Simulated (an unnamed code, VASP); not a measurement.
# Se in VASP and in the unnamed code

The input POSCAR:

```
Se
1.0
    5.4661319556      3.1558727560      1.4465582798
   -5.4661319556      3.1558727560      1.4465582798
    0.0000000000     -6.3117455120      1.4465582797
Se
6
Direct
    0.8305588855      0.7028741602      0.0804983117
    0.7028741602      0.0804983117      0.8305588855
    0.0804983117      0.8305588855      0.7028741602
    0.1694411145      0.2971258398      0.9195016883
    0.2971258398      0.9195016883      0.1694411145
    0.9195016883      0.1694411145      0.2971258398
```

File INCAR.step1:

```
SYSTEM = Se
PREC     = Accurate       ! precision mode
ENCUT    = 520            ! plane-wave cutoff, eV
ISMEAR   = 0              ! smearing method
SIGMA    = 0.01           ! smearing width, eV
LREAL    = .False.        ! projectors in reciprocal space
LASPH    = .True.         ! aspherical terms in the spheres
NELM     = 60             ! most SCF steps
NBANDS   = 27             ! bands
GGA      = PE             ! functional
ALGO     = Normal         ! electronic algorithm
EDIFF    = 1E-4           ! SCF threshold, eV
LWAVE    = .True.         ! write WAVECAR
LCHARG   = .False.        ! write CHGCAR
```

The input INCAR.step2:

```
SYSTEM = Se
PREC     = Accurate       ! precision mode
ENCUT    = 520            ! plane-wave cutoff, eV
EDIFF    = 1E-6           ! SCF threshold, eV
ISMEAR   = 0              ! smearing method
SIGMA    = 0.01           ! smearing width, eV
LREAL    = .False.        ! projectors in reciprocal space
LASPH    = .True.         ! aspherical terms in the spheres
NELM     = 60             ! most SCF steps
ALGO     = Normal         ! electronic algorithm
ISIF     = 2              ! what is computed and relaxed
LWAVE    = .False.        ! write WAVECAR
LCHARG   = .True.         ! write CHGCAR
METAGGA  = R2SCAN         ! meta-GGA
LMIXTAU  = .True.       
LELF     = .True.         ! ELF
LVHAR    = .True.       
NBANDS   = 27             ! bands
ISTART   = 1
```

The input KPOINTS:

```
regular mesh
0
Gamma
  6 6 6
  0 0 0
```

Input for the unnamed code:

```yaml
crystal:
  lattice:
    - [5.4661319556, 3.155872756, 1.4465582798]
    - [-5.4661319556, 3.155872756, 1.4465582798]
    - [0.0, -6.311745512, 1.4465582797]
  atoms:
    - { symbol: Se, position: [0.8305588855, 0.7028741602, 0.0804983117] }
    - { symbol: Se, position: [0.7028741602, 0.0804983117, 0.8305588855] }
    - { symbol: Se, position: [0.0804983117, 0.8305588855, 0.7028741602] }
    - { symbol: Se, position: [0.1694411145, 0.2971258398, 0.9195016883] }
    - { symbol: Se, position: [0.2971258398, 0.9195016883, 0.1694411145] }
    - { symbol: Se, position: [0.9195016883, 0.1694411145, 0.2971258398] }
kpoints:
  mp_grid: { grid: [6, 6, 6] }
  band_path:
    path:
      - [0.0, 0.0, 0.0]
      - [0.5, 0.0, 0.0]
      - [0.5, -0.5, 0.5]
      - [0.2016838856, -0.7983161144, 0.2016838856]
      - [0.5, -0.5, 0.0]
      - [0.1666666667, 0.1666666667, -0.1666666667]
      - [-0.067708, 0.109375, 0.416667]
      - [0.226562, -0.140625, -0.236979]
    npoints: 1
hamiltonian:
  xc: r2scan
scf:
  occupations: { method: fixed }
  n_extra_bands: 5
output:
  forces: true
  stress: true
  eigenvalues: true
  write_density: true
  write_potential: true
  elf: true
  volumetric_format: npy
```

Change from the starting cell: hydrostatic strain -2.8%.

Alike in both runs: task single point; functional r2SCAN; k mesh 6 × 6 × 6; no spin polarisation.

```csv
,VASP,unnamed code
version,VASP 6.6.1,unnamed code
potentials or method,"VASP PAW PBE potentials, release 64 (Se)","plane waves, PAW"
plane-wave cutoff (eV),520,500
occupations,"gaussian, width 0.01 eV",fixed
valence electrons in the cell,36,96
```

|  | VASP | unnamed code | unnamed code less VASP |
| --- | --- | --- | --- |
| gap on the k mesh at the Fermi level (eV) | 1.52 | 1.53 | +0.008 |
| pressure (GPa) | 2.8 | 2.8 | +0.04 |
| traceless stress, the component that is largest in VASP (GPa) | -0.36 | -0.37 | -0.020 |
| rms of the force components (eV/Å) | 0.023 | 0.024 | +0.0011 |

VASP's potentials were made for PBE, not for r2SCAN. Atom by atom the forces differ by 0.001 eV/Å (rms over components). VASP's potentials hold 36 valence electrons a cell and the unnamed code's 96, so a difference there can come from the potentials and not from the codes.

How long it took:

- unnamed code: 13 s of wall time on 4 threads of an Intel Xeon Platinum 8259CL (Skylake/Cascade Lake), started by `dft run input.yaml --threads 4 --pin off --max-ram 4608MiB --backend cpu --events-out ev --progress --plain --runs-dir out`.

Each time is that of a single run on a shared host, so it is rough. A time includes anything else that the run computed. The unnamed code was a development build. These times show the scale of the cost.
